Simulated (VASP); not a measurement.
# Na3In (Fm-3m) in VASP: relaxation of cell and atoms with LDA

Aim: the relaxation of cell and atoms of Na3In with LDA.

Program: VASP 6.6.1. These are calculated values, not measurements. Logs are shortened: lines on timing, memory, paths and dates and some standing lists are left out, and cuts for length are marked.

**1. The cell of the first run**

The structure is cubic, space group Fm-3m (No. 225). Conventional cell: a = 7.781 Å, b = 7.781 Å, c = 7.781 Å, α = 90.00°, β = 90.00°, γ = 90.00°. Within 4.4 Å of Na (site symmetry -43m) lie 10 Na at 3.37 to 3.89 Å and 4 In at 3.37 Å. Na (site symmetry m-3m) has 8 Na at 3.37 Å and 6 In at 3.89 Å within 4.4 Å. Within 4.4 Å of In (site symmetry m-3m) lie 14 Na at 3.37 to 3.89 Å.

**2. Relaxation of cell and atoms, LDA**

File INCAR:

```
PREC     = Accurate       # precision mode
ENCUT    = 500            # plane-wave cutoff, eV
EDIFF    = 1E-7           # SCF threshold, eV
ISMEAR   = -1             # smearing method
SIGMA    = 0.05           # smearing width, eV
LREAL    = False          # projectors in reciprocal space
LASPH    = True           # aspherical terms in the spheres
NELM     = 120            # most SCF steps
ALGO     = Normal         # electronic algorithm
ISIF     = 3              # what is computed and relaxed
LWAVE    = False          # write WAVECAR
LCHARG   = False          # write CHGCAR
IBRION   = 2              # ionic algorithm
NSW      = 80             # ionic steps
EDIFFG   = -0.01          # ionic threshold
GGA_COMPAT= False        
NELMIN   = 4
```

File KPOINTS:

```
Automatic mesh
0
Gamma
  5 5 5
```

File POSCAR:

```
Na3In
1.0
    0.0000000000      3.8904590000      3.8904590000
    3.8904590000      0.0000000000      3.8904590000
    3.8904590000      3.8904590000      0.0000000000
Na In
3 1
Direct
    0.2500000000      0.2500000000      0.2500000000
    0.7500000000      0.7500000000      0.7500000000
    0.5000000000      0.5000000000      0.5000000000
    0.0000000000      0.0000000000      0.0000000000
```

Potentials or basis: VASP PAW LDA potentials, release 64 (Na_pv, In_d).

On the command line:

```sh
$ cat potpaw_LDA.64/Na_pv/POTCAR potpaw_LDA.64/In_d/POTCAR > POTCAR
$ mpirun -np 1 vasp_std > vasp.out
```

OUTCAR:

```text
PREC = Accurate
   ENCUT = 500
   EDIFF = 1E-7
   ISMEAR = -1
   LREAL = False
   LASPH = True
   NELM = 120
   ISIF = 3
   IBRION = 2
   NSW = 80
   EDIFFG = -0.01
   NELMIN = 4

 ion  position               nearest neighbor table
   1  0.250  0.250  0.250-   4 3.37   4 3.37   4 3.37   4 3.37
   2  0.750  0.750  0.750-   4 3.37   4 3.37   4 3.37   4 3.37
   3  0.500  0.500  0.500-
   4  0.000  0.000  0.000-   2 3.37   2 3.37   2 3.37   1 3.37   2 3.37   1 3.37   1 3.37   1 3.37

  LATTYP: Found a face centered cubic cell.
 ALAT       =     7.7809180000

  Lattice vectors:

 A1 = (   0.0000000000,   3.8904590000,   3.8904590000)
 A2 = (   3.8904590000,   0.0000000000,   3.8904590000)
 A3 = (   3.8904590000,   3.8904590000,   0.0000000000)

Analysis of symmetry for initial positions (statically):
=====================================================================
 Subroutine PRICEL returns:
 Original cell was already a primitive cell.

 Routine SETGRP: Setting up the symmetry group for a
 face centered cubic supercell.

 Subroutine GETGRP returns: Found 48 space group operations
 (whereof 48 operations were pure point group operations)
 out of a pool of 48 trial point group operations.

The static configuration has the point symmetry O_h .

Analysis of symmetry for dynamics (positions and initial velocities):
=====================================================================
 Subroutine PRICEL returns:
 Original cell was already a primitive cell.

 Routine SETGRP: Setting up the symmetry group for a
 face centered cubic supercell.

 Subroutine GETGRP returns: Found 48 space group operations
 (whereof 48 operations were pure point group operations)
 out of a pool of 48 trial point group operations.

The dynamic configuration has the point symmetry O_h .

 Subroutine INISYM returns: Found 48 space group operations
 (whereof 48 operations are pure point group operations),
 and found     1 'primitive' translations

----------------------------------------------------------------------------------------

                                     Primitive cell

  volume of cell :     117.7694

  direct lattice vectors                    reciprocal lattice vectors
     0.000000000  3.890459000  3.890459000    -0.128519540  0.128519540  0.128519540
     3.890459000  0.000000000  3.890459000     0.128519540 -0.128519540  0.128519540
     3.890459000  3.890459000  0.000000000     0.128519540  0.128519540 -0.128519540

  length of vectors
     5.501939882  5.501939882  5.501939882     0.222602373  0.222602373  0.222602373

  position of ions in fractional coordinates (direct lattice)
     0.250000000  0.250000000  0.250000000
     0.750000000  0.750000000  0.750000000
     0.500000000  0.500000000  0.500000000
     0.000000000  0.000000000  0.000000000

  ion indices of the primitive-cell ions
   primitive index   ion index
                 1           1
                 2           2
                 3           3
                 4           4

----------------------------------------------------------------------------------------

 KPOINTS: Automatic mesh

Automatic generation of k-mesh.
 Grid dimensions read from file:
 generate k-points for:    5    5    5

 Generating k-lattice:

  Cartesian coordinates                     Fractional coordinates (reciprocal lattice)
    -0.025703908  0.025703908  0.025703908     0.200000000  0.000000000  0.000000000
     0.025703908 -0.025703908  0.025703908     0.000000000  0.200000000  0.000000000
     0.025703908  0.025703908 -0.025703908     0.000000000  0.000000000  0.200000000

  Length of vectors
     0.044520475  0.044520475  0.044520475

  Shift w.r.t. Gamma in fractional coordinates (k-lattice)
     0.000000000  0.000000000  0.000000000

 Subroutine IBZKPT returns following result:
 ===========================================

 Found     10 irreducible k-points:

 Following reciprocal coordinates:
            Coordinates               Weight
  0.000000  0.000000  0.000000      1.000000
  0.200000  0.000000  0.000000      8.000000
  0.400000  0.000000  0.000000      8.000000
  0.200000  0.200000  0.000000      6.000000
  0.400000  0.200000  0.000000     24.000000
 -0.400000  0.200000  0.000000     24.000000
 -0.200000  0.200000  0.000000     12.000000
  0.400000  0.400000  0.000000      6.000000
 -0.400000  0.400000  0.000000     12.000000
 -0.400000  0.400000  0.200000     24.000000
   k-points           NKPTS =     10   k-points in BZ     NKDIM =     10   number of bands    NBANDS=     21
   number of dos      NEDOS =    301   number of ions     NIONS =      4
   total plane-waves  NPLWV =  64000
   dimension x,y,z NGX =    40 NGY =   40 NGZ =   40
   dimension x,y,z NGXF=    80 NGYF=   80 NGZF=   80
   ions per type =               3   1
   NGX,Y,Z   is equivalent  to a cutoff of  12.09, 12.09, 12.09 a.u.
   NGXF,Y,Z  is equivalent  to a cutoff of  24.17, 24.17, 24.17 a.u.
 SYSTEM =  unknown system
   PREC   = accura    normal or accurate (medium, high low for compatibility)
   ISTART =      0    job   : 0-new  1-cont  2-samecut
   ICHARG =      2    charge: 1-file 2-atom 10-const
   ISPIN  =      1    spin polarized calculation?
   LNONCOLLINEAR =      F non collinear calculations
   LSORBIT =      F    spin-orbit coupling
   LASPH  =      T    aspherical Exc in radial PAW
   ENCUT  =  500.0 eV  36.75 Ry    6.06 a.u.  10.03 10.03 10.03*2*pi/ulx,y,z
   NELM   =    120;   NELMIN=  4; NELMDL= -5     # of ELM steps
   EDIFF  = 0.1E-06   stopping-criterion for ELM
   LREAL  =      F    real-space projection
   EDIFFG = -.1E-01   stopping-criterion for IOM
   NSW    =     80    number of steps for IOM
   IBRION =      2    ionic relax: 0-MD 1-quasi-New 2-CG
   NFREE  =      1    steps in history (QN), initial steepest desc. (CG)
   ISIF   =      3    stress and relaxation
   ISYM   =      2    0-nonsym 1-usesym 2-fastsym
   POTIM  = 0.5000    time-step for ionic-motion
   TEBEG  =    0.0;   TEEND  =   0.0 temperature during run
   PSTRESS=    0.0 pullay stress
   NELECT =      34.0000    total number of electrons
   NUPDOWN=      -1.0000    fix difference up-down
   EMIN   =  10.00;   EMAX   =-10.00  energy-range for DOS
   EFERMI =   0.00;   METHOD = LEGACY
   ISMEAR =    -1;   SIGMA  =   0.05  broadening in eV -4-tet -1-fermi 0-gaus
   EFERMI_NEDOS =   21; number of points for ismear=-14 and -15
   IALGO  =     38    algorithm
   IMIX   =      4    mixing-type and parameters
     AMIX     =   0.40;   BMIX     =  1.00
     AMIX_MAG =   1.60;   BMIX_MAG =  1.00
  volume/ion in A,a.u.               =      29.44       198.69
  Fermi-wavevector in a.u.,A,eV,Ry     =   1.081991  2.044666 15.928401  1.170704
  Thomas-Fermi vector in A             =   2.218021
   LORBIT       =      0    0 simple, 1 ext, 2 COOP (PROOUT), +10 PAW based schemes
   GGA     = CA    functional components
   LHFCALC =     F    Hartree Fock is set to
   AEXX    =    0.0000 exact exchange contribution
   IVDW    =     0    specifies the selected vdW correction
   LEPSILON=     F    determine dielectric tensor
   LRPA    =     F    only Hartree local field effects (RPA)
 conjugate gradient relaxation of ions
 non-spin polarized calculation
  energy-cutoff  :      500.00
  volume of cell :      117.77
 maximum number of plane-waves:      3002
   NGX = 21   NGY = 21   NGZ = 21

--------------------------------------- Ionic step        1  -------------------------------------------

 number of electron      34.0000006 magnetization

 Free energy of the ion-electron system (eV)
  ---------------------------------------------------
  ext. energy  EPLUGINS =         0.00000000
  ---------------------------------------------------
  free energy    TOTEN  =        -7.82133778 eV

  energy without entropy =       -7.79655418  energy(sigma->0) =       -7.80894598

------------------------ aborting loop because EDIFF is reached ----------------------------------------

  FORCE on cell =-STRESS in cart. coord.  units (eV):
  Direction    XX          YY          ZZ          XY          YZ          ZX
  --------------------------------------------------------------------------------------
  -------------------------------------------------------------------------------------
  Total       -0.9797454     -0.9797454     -0.9797454     -0.0000000     -0.0000000     -0.0000000
  in kB      -13.3288071    -13.3288071    -13.3288071     -0.0000000     -0.0000000     -0.0000000
  external PRESSURE =     -13.3288071 kB  Pullay stress =       0.0000000 kB

 VOLUME and BASIS-vectors are now :
 -----------------------------------------------------------------------------
  energy-cutoff  :      500.00
  volume of cell :      117.77
      direct lattice vectors                 reciprocal lattice vectors
     0.000000000  3.890459000  3.890459000    -0.128519540  0.128519540  0.128519540
     3.890459000  0.000000000  3.890459000     0.128519540 -0.128519540  0.128519540
     3.890459000  3.890459000  0.000000000     0.128519540  0.128519540 -0.128519540
[... 115 lines left out ...]
 POSITION                                       TOTAL-FORCE (eV/Angst)
 -----------------------------------------------------------------------------------
      1.85829      1.85829      1.85829        -0.000000     -0.000000     -0.000000
      5.57486      5.57486      5.57486         0.000000      0.000000      0.000000
      3.71657      3.71657      3.71657        -0.000000      0.000000     -0.000000
      3.71657      3.71657      0.00000        -0.000000      0.000000     -0.000000
 -----------------------------------------------------------------------------------
    total drift:                               -0.000000      0.000000      0.000000

  FREE ENERGIE OF THE ION-ELECTRON SYSTEM (eV)
  ---------------------------------------------------
  free  energy   TOTEN  =        -7.8575989491 eV

  energy  without entropy=       -7.8329343865  energy(sigma->0) =       -7.84526667

--------------------------------------- Ionic step        5  -------------------------------------------

 number of electron      33.9999998 magnetization

 Free energy of the ion-electron system (eV)
  ---------------------------------------------------
  ext. energy  EPLUGINS =         0.00000000
  ---------------------------------------------------
  free energy    TOTEN  =        -7.86918179 eV

  energy without entropy =       -7.84441137  energy(sigma->0) =       -7.85679658

 E-fermi :   2.2339     XC(G=0):  -8.3848

 val. band max:        2.2054426991   @ k =   0.4000   0.2000   0.0000
 cond. band min:       2.2467427335   @ k =  -0.4000   0.4000   0.0000
 fundamental gap:      0.0413000344
 Fermi energy:         2.2338524014

 k-point     1 :       0.0000    0.0000    0.0000
  band No.  band energies     occupation
      1     -22.4326      2.00000
      2     -22.4326      2.00000
      3     -22.4326      2.00000
      4     -22.0257      2.00000
      5     -22.0257      2.00000
      6     -22.0257      2.00000
[... 13 lines left out ...]
     20       5.9188      0.00000
     21       5.9188      0.00000
[... 236 lines left out ...]
 POSITION                                       TOTAL-FORCE (eV/Angst)
 -----------------------------------------------------------------------------------
      1.88730      1.88730      1.88730        -0.000000     -0.000000      0.000000
      5.66190      5.66190      5.66190         0.000000      0.000000     -0.000000
      3.77460      3.77460      3.77460        -0.000000      0.000000     -0.000000
      0.00000      0.00000      0.00000        -0.000000      0.000000     -0.000000
 -----------------------------------------------------------------------------------
    total drift:                               -0.000000      0.000000      0.000000

  FREE ENERGIE OF THE ION-ELECTRON SYSTEM (eV)
  ---------------------------------------------------
  free  energy   TOTEN  =        -7.8691817864 eV

  energy  without entropy=       -7.8444113718  energy(sigma->0) =       -7.85679658

 reached required accuracy - stopping structural energy minimisation
```

Run time: 82 s. Hardware: 1 thread of Intel Xeon 8481C, shared host; peak memory 0.21 GiB.

Results:

```yaml
Free_energy: -7.8692 eV
Relaxed_volume: 26.89 Å³/atom
Relaxed_cell: a = 5.338 Å, b = 5.338 Å, c = 5.338 Å, α = 60.00°, β = 60.00°, γ = 60.00°
Space_group_after_relaxing_to_0.1_Å: Fm-3m (No. 225)
Energy_gained_by_relaxing: 12.0 meV/atom
Ionic_steps: 5
Pressure_after_relaxing: 0.0 GPa
Band_gap_on_the_k_mesh: zero (bands 17 and 18 overlap by 1.72 eV)
```

Step by step:
```csv
step,energy change (eV),largest force (eV/Å),pressure (GPa),volume (Å³)
1,0.0000,0.0000,-1.33,117.77
2,-0.0291,0.0000,-0.86,113.64
3,-0.0445,0.0000,-0.37,109.90
4,-0.0363,0.0000,0.84,102.67
5,-0.0478,0.0000,-0.05,107.56
```

Final structure:
```xyz
4
Lattice="0.0000 3.7746 3.7746 3.7746 0.0000 3.7746 3.7746 3.7746 0.0000" Properties=species:S:1:pos:R:3 pbc="T T T"
Na    1.8873    1.8873    1.8873
Na    5.6619    5.6619    5.6619
Na    3.7746    3.7746    3.7746
In    0.0000    0.0000    0.0000
```

Levels at points of the mesh, in eV from the Fermi level:
| k point | band 14 | band 15 | band 16 | band 17 | band 18 | band 19 | band 20 | band 21 |
| --- | --- | --- | --- | --- | --- | --- | --- | --- |
| (0.00, 0.00, 0.00) | -14.18 | -6.05 | 1.29 | 1.29 | 1.29 | 1.69 | 3.68 | 3.68 |

Caveat: spin-orbit coupling is left out, which moves the levels of the heavy elements.

The gap in the log of VASP goes by the Fermi energy; the results here count the filled bands.